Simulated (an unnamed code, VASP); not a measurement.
Two plane-wave programs on CdSe

File INCAR:

```
SYSTEM = CdSe
  PREC = Accurate
  ENCUT = 520
  EDIFF = 1E-6
  ISMEAR = 0
  SIGMA = 0.05
  LREAL = .False.
  LASPH = .True.
  NELM = 100
  ALGO = Normal
  ISIF = 2
  LWAVE = .False.
  LCHARG = .False.
  GGA = PE
  NBANDS = 26
```

KPOINTS

```
regular mesh
0
Gamma
  6 6 4
  0 0 0
```

Contents of POSCAR:

```
CdSe
1.0
    4.2984999142      0.0000000000      0.0000000000
   -2.1492499571      3.7226101239      0.0000000000
    0.0000000000      0.0000000000      7.0152000000
Cd Se
2 2
Direct
    0.6143228247      0.3333333333      0.0641464249
    0.3333333333      0.6666666667      0.5000000000
    0.6666666667      0.3333333333      0.3750000000
    0.3333333333      0.6666666667      0.8750000000
```

Input for the unnamed code:

```yaml
crystal:
  lattice:
    - [4.2984999142, 0.0, 0.0]
    - [-2.1492499571, 3.7226101239, 0.0]
    - [0.0, 0.0, 7.0152]
  atoms:
    - { symbol: Cd, position: [0.6143228247, 0.3333333333, 0.0641464249] }
    - { symbol: Cd, position: [0.3333333333, 0.6666666667, 0.5] }
    - { symbol: Se, position: [0.6666666667, 0.3333333333, 0.375] }
    - { symbol: Se, position: [0.3333333333, 0.6666666667, 0.875] }
basis:
  ecutwfc: 420
kpoints:
  mp_grid: { grid: [6, 6, 4] }
hamiltonian:
  xc: pbe
scf:
  occupations: { method: gaussian, width: 0.05 }
output:
  forces: true
  stress: true
  eigenvalues: true
```

Alike in both runs: task single point; functional PBE; k mesh 6 × 6 × 4; occupations gaussian, width 0.05 eV; no spin polarisation.

```csv
,VASP,unnamed code
version,VASP 6.6.1,unnamed code
potentials or method,"VASP PAW PBE potentials, release 64 (Cd, Se)","scalar-relativistic, plane waves, PAW"
plane-wave cutoff (eV),520,420
valence electrons in the cell,36,72
```

```csv
,VASP,unnamed code,unnamed code less VASP
gap on the k mesh at the Fermi level (eV),0.23,0.24,+0.006
least direct gap on the mesh (eV),0.23,0.24,+0.006
pressure (GPa),7.1,6.7,-0.45
"traceless stress, the component that is largest in VASP (GPa)",10.82,10.46,-0.367
rms of the force components (eV/Å),2.425,2.356,-0.0690
```

Atom by atom the forces differ by 0.069 eV/Å (rms over components). With one functional, cell and mesh, what is left measures potentials, basis and numerics. VASP's potentials hold 36 valence electrons a cell and the unnamed code's 72, so a difference there can come from the potentials and not from the codes.

Cost of the runs:

|  | unnamed code | VASP |
| --- | --- | --- |
| wall time | 23 s | not given |
| run on | 1 thread | 1 core |
| processor | Arm Neoverse V2 | Intel Xeon Platinum 8488C (Sapphire Rapids) |
| launch command | `dft run input.yaml --threads 1 --pin off --max-ram 2560MiB --backend cpu --events-out ev --progress --plain --runs-dir out` | `mpirun -np 1 vasp_std > vasp.out` |

Each run was timed once on a shared host, so it is rough. A time includes anything else that the run computed. The unnamed code was a development build. These times show the scale of the cost.
